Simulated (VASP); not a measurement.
A run of VASP 6.6.1 is set up as follows.

The input INCAR:

```
  PREC = Accurate
  ENCUT = 400
  EDIFF = 1E-6
  ISMEAR = 0
  SIGMA = 0.05
  LREAL = F
  LASPH = T
  NELM = 120
  ALGO = Normal
  ISIF = 2
  LWAVE = F
  LCHARG = T
  GGA = PE
  LELF = T
  LVHAR = T
  NBANDS = 48
  GGA_COMPAT = F
```

The input KPOINTS:

```
Automatic mesh
0
Gamma
  2 2 2
```

File POSCAR:

```
Si
1.0
    0.0000000000      5.4300000000      5.4300000000
    5.4300000000      0.0000000000      5.4300000000
    5.4300000000      5.4300000000      0.0000000000
Si
17
Direct
    0.0054820442     -0.0174713628      0.0049354512
    0.1268994475      0.1184747698      0.1263545120
    0.0034500000      0.0045297422      0.4982809392
    0.1344549724      0.1248658379      0.6188072744
   -0.0141983425      0.4915613260     -0.0147443831
    0.1096691529      0.6149146409      0.1091242173
    0.0049755064      0.5109449355      0.4767583794
    0.1267860958      0.6325886740      0.6121030387
    0.4988260589      0.0045299263      0.0029046961
    0.6193531308      0.1248658379      0.1339094843
    0.5052214549      0.0108540516      0.5046763352
    0.6297358195      0.1355687845      0.6291901473
    0.4773034991      0.5109454880      0.0044302026
    0.6126488029      0.6325882136      0.1262416206
    0.4987657459      0.5092550645      0.4982213628
    0.6192066298      0.6402106814      0.6186615101
    0.8557882136      0.3608462247      0.8552429098
```

Potentials or basis: VASP PAW PBE potentials, release 64 (Si).

The run is started by

```sh
$ cat potpaw_PBE.64/Si/POTCAR > POTCAR
$ mpirun -np 1 vasp_std > vasp.out
```

(1) What does it give for the band gap on the k mesh?

(2) What does it give for the largest force?

## Answers

(1) zero (bands 34 and 35 overlap by 0.14 eV).

(2) 0.289 eV/Å.

Caveat: the k points lie up to 0.50 Å⁻¹ apart.

The PBE single point behind this (17 atoms in its input) took 85 s of wall time on one MPI rank of Intel Xeon (Emerald Rapids). The host was shared with other jobs.
